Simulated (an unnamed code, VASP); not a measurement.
**Si2Ag: VASP beside the unnamed code**

```
Si Ag
1.0
     4.91933    0.00000    0.00000
    -2.45966    4.26026    0.00000
     0.00000    0.00000    6.75287
Si Ag
6 3
Direct
  0.16700 0.33400 0.50000
  0.83300 0.16700 0.83333
  0.66600 0.83300 0.16667
  0.83300 0.66600 0.50000
  0.16700 0.83300 0.83333
  0.33400 0.16700 0.16667
  0.50000 0.00000 0.50000
  0.50000 0.50000 0.83333
  0.00000 0.50000 0.16667
```

Alike in both runs: task single point; functional PBE; k mesh 8 × 8 × 5; occupations gaussian, width 0.1408 eV; no spin polarisation.

```csv
,VASP,unnamed code
version,VASP 6.6.1,unnamed code
potentials or method,"VASP PAW PBE potentials, release 64 (Si, Ag)",PAW plane waves
plane-wave cutoff (eV),520,420
valence electrons in the cell,57,81
```

The unnamed code gave:

```
pressure (GPa)                                                : 7.9
traceless stress, the component that is largest in VASP (GPa) : 2.99
rms of the force components (eV/Å)                            : 0.254
```

Q: Which values does VASP return?

A: Pressure (GPa): 7.8; traceless stress, the component that is largest in VASP (GPa): 3.00; rms of the force components (eV/Å): 0.255.

Atom by atom the forces differ by 0.000 eV/Å (rms over components). VASP's potentials hold 57 valence electrons a cell and the unnamed code's 81, so a difference there can come from the potentials and not from the codes. The unnamed code's warnings: structure snapped to symmetry.
